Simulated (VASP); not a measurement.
**Te2Mo: single point with PBE**

Te2Mo, a slab with vacuum:

```
CELL_PARAMETERS angstrom
3.52575 0.00000 0.00000
-1.76287 3.08423 0.00000
0.00000 0.00000 31.53418
ATOMIC_POSITIONS crystal
Mo 0.33380 0.66759 0.28540
Te 0.66644 0.33287 0.34235
Te 0.66644 0.33287 0.22846
```

This cell differs from its parent crystal: uniaxial x strain -1.0%.

```
Program             : VASP 6.6.1
Task                : single point
Functional          : PBE
Potentials or basis : VASP PAW PBE potentials, release 64 (Mo_sv, Te)
Cutoff              : 520 eV
k mesh              : 12 × 12 × 1
Occupations         : fermi-dirac, width 0.02 eV
Spin                : no spin polarisation
```

The largest force is 0.238 eV/Å and the band gap on the k mesh is 1.09 eV.

Forces on the atoms (eV/Å):
```
Mo   0.000  0.010  0.000
Te   0.000 -0.005  0.238
Te   0.000 -0.005 -0.238
```

Levels at points of the mesh, in eV from the valence-band top:
```csv
k point,band 11,band 12,band 13,band 14,band 15,band 16
"(0.00, 0.00, 0.00)",-0.92,-0.86,-0.44,3.07,3.14,3.35
"(0.50, 0.00, 0.00)",-1.58,-0.72,-0.35,1.41,1.77,3.32
"(0.00, 0.50, 0.00)",-1.62,-0.75,-0.24,1.42,1.74,3.33
```

Run time: 9.4 min on 1 thread of Intel(R) Xeon(R) 6975P-C (Granite Rapids) (shared host), peak memory 0.63 GiB.

Caveat: the cell differs from its parent crystal (uniaxial x strain -1.0%); spin-orbit coupling is left out, which moves the levels of the heavy elements.
